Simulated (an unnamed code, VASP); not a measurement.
**Cd3SeS2 in VASP and in the unnamed code**

The input INCAR:

```
PREC = Accurate ; ENCUT = 600
EDIFF = 1E-6 ; ISMEAR = 0
SIGMA = 0.15 ; LREAL = F
LASPH = T ; NELM = 100
ALGO = Normal ; ISIF = 3
LWAVE = F ; LCHARG = F
GGA = PE ; IBRION = 2
NSW = 36 ; EDIFFG = -0.08
```

The input KPOINTS:

```
Automatic mesh
0
Gamma
  3 3 1
```

POSCAR

```
Cd3SeS2
1.0
    4.1900000000      0.0000000000      0.0000000000
   -2.0950000000      3.6286464400      0.0000000000
    0.0000000000      0.0000000000     20.4900000000
Cd Se S
6 2 4
Direct
    0.6666666700      0.3333333300      0.5000000000
    0.6666666700      0.3333333300      0.1666700000
    0.3333333300      0.6666666700      0.3333300000
    0.3333333300      0.6666666700      0.0000000000
    0.6666666700      0.3333333300      0.8333300000
    0.3333333300      0.6666666700      0.6666700000
    0.6666666700      0.3333333300      0.6250000000
    0.3333333300      0.6666666700      0.1250000000
    0.6666666700      0.3333333300      0.2916700000
    0.3333333300      0.6666666700      0.4583300000
    0.6666666700      0.3333333300      0.9583300000
    0.3333333300      0.6666666700      0.7916700000
```

Input for the unnamed code:

```yaml
crystal:
  lattice:
    - [4.19, 0.0, 0.0]
    - [-2.095, 3.62864644, 0.0]
    - [0.0, 0.0, 20.49]
  atoms:
    - { symbol: Cd, position: [0.66666667, 0.33333333, 0.5] }
    - { symbol: Cd, position: [0.66666667, 0.33333333, 0.16667] }
    - { symbol: Cd, position: [0.33333333, 0.66666667, 0.33333] }
    - { symbol: Cd, position: [0.33333333, 0.66666667, 0.0] }
    - { symbol: Cd, position: [0.66666667, 0.33333333, 0.83333] }
    - { symbol: Cd, position: [0.33333333, 0.66666667, 0.66667] }
    - { symbol: Se, position: [0.66666667, 0.33333333, 0.625] }
    - { symbol: Se, position: [0.33333333, 0.66666667, 0.125] }
    - { symbol: S, position: [0.66666667, 0.33333333, 0.29167] }
    - { symbol: S, position: [0.33333333, 0.66666667, 0.45833] }
    - { symbol: S, position: [0.66666667, 0.33333333, 0.95833] }
    - { symbol: S, position: [0.33333333, 0.66666667, 0.79167] }
basis:
  ecutwfc: 420
kpoints:
  mp_grid: { grid: [3, 3, 1] }
hamiltonian:
  xc: pbe
scf:
  occupations: { method: gaussian, width: 0.15 }
  lower_state_search: "off"
output:
  forces: true
  stress: true
  eigenvalues: true
relax:
  adjacent_minimum: "off"
  f_tol: 0.08
  max_steps: 16
  cell: { stress_tol: 0.8 }
```

Alike in both runs: task relaxation of cell and atoms; functional PBE; k mesh 3 × 3 × 1; occupations gaussian, width 0.15 eV; no spin polarisation.

|  | VASP | unnamed code |
| --- | --- | --- |
| version | VASP 6.6.1 | unnamed code |
| potentials or method | VASP PAW PBE potentials, release 64 (Cd, Se, S) | scalar-relativistic, plane waves, PAW |
| plane-wave cutoff (eV) | 600 | 420 |
| valence electrons in the cell | 108 | 176 |

VASP gave:

* gap on the k mesh at the Fermi level, each at its own relaxed structure (eV): 0.68
* relaxed volume (Å³/atom): 27.60
* relaxed length of the cell vector where the two differ most in proportion (Å): 20.774

Problem. Estimate the unnamed code's values.

Solution. gap on the k mesh at the Fermi level, each at its own relaxed structure (eV): 0.71; relaxed volume (Å³/atom): 27.49; relaxed length of the cell vector where the two differ most in proportion (Å): 20.697.

VASP's potentials hold 108 valence electrons a cell and the unnamed code's 176, so a difference there can come from the potentials and not from the codes.

The k mesh is coarse, so the values compare programs but aren't converged.

Run times:

|  | VASP | unnamed code |
| --- | --- | --- |
| wall time | not given | 38 s |
| run on | 1 core | 1 thread |
| processor | AMD EPYC 9R45 (Zen 5) | Arm Neoverse V2 |
| launch command | `mpirun -np 1 vasp_std > vasp.out` | `dft run input.yaml --threads 1 --pin off --max-ram 2560MiB --backend cpu --events-out ev --progress --plain --runs-dir out` |

Each time is that of a single run on a shared host, so it is rough. The unnamed code's time covers its whole relaxation, of 4 steps. The unnamed code was a development build. These times show the scale of the cost.
